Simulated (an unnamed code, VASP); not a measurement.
**Li3ZrN2: VASP beside the unnamed code**

```
Li Zr N
1.0
     3.24260    0.00000    0.00000
    -1.62130    2.80817    0.00000
     0.00000    0.00000    7.88609
Li Zr N
3 1 2
Direct
  0.66667 0.33333 0.88488
  0.66667 0.33333 0.11512
  0.66667 0.33333 0.50000
  0.33333 0.66667 0.00000
  0.33333 0.66667 0.32855
  0.33333 0.66667 0.67145
```

Alike in both runs: task relaxation of cell and atoms; functional PBE; k mesh 6 × 6 × 2; occupations gaussian, width 0.1 eV; no spin polarisation.

|  | VASP | unnamed code |
| --- | --- | --- |
| version | VASP 6.6.1 | unnamed code |
| potentials or method | VASP PAW PBE potentials, release 64 (Li_sv, Zr_sv, N), cutoff 600 eV | scalar-relativistic, plane waves, PAW |
| valence electrons in the cell | 31 | 31 |

VASP gave:

| Property | Result |
| --- | --- |
| gap on the k mesh at the Fermi level, each at its own relaxed structure (eV) | none |
| relaxed volume (Å³/atom) | 14.36 |
| relaxed cell length with the largest relative difference (Å) | 3.459 |

**Question.** Which values does the unnamed code return?

**Answer.** gap on the k mesh at the Fermi level, each at its own relaxed structure (eV): none; relaxed volume (Å³/atom): 14.21; relaxed cell length with the largest relative difference (Å): 3.443.

A gap of «none» marks a metal or a gap that the smearing closes.

The k mesh is coarse, so the values compare programs but aren't converged. Noted on VASP's run: the cutoff is short for stress, so the pressure is rough; the volume moved by over 15 %.

How long it took:

|  | VASP | unnamed code |
| --- | --- | --- |
| wall time | not given | 67 s |
| run on | 1 core | 1 thread |
| processor | Intel Xeon Platinum 8259CL (Skylake/Cascade Lake) | Intel Xeon at 2.5 GHz (Skylake/Cascade Lake) |
| launch command | `mpirun -np 1 vasp_std > vasp.out` | `dft run input.yaml --threads 1 --pin off --max-ram 2560MiB --backend cpu --events-out ev --progress --plain --runs-dir out` |

Each run was timed once on a host shared with other jobs, which can slow it. The unnamed code's time covers its whole relaxation, of 12 steps. The unnamed code was a development build.
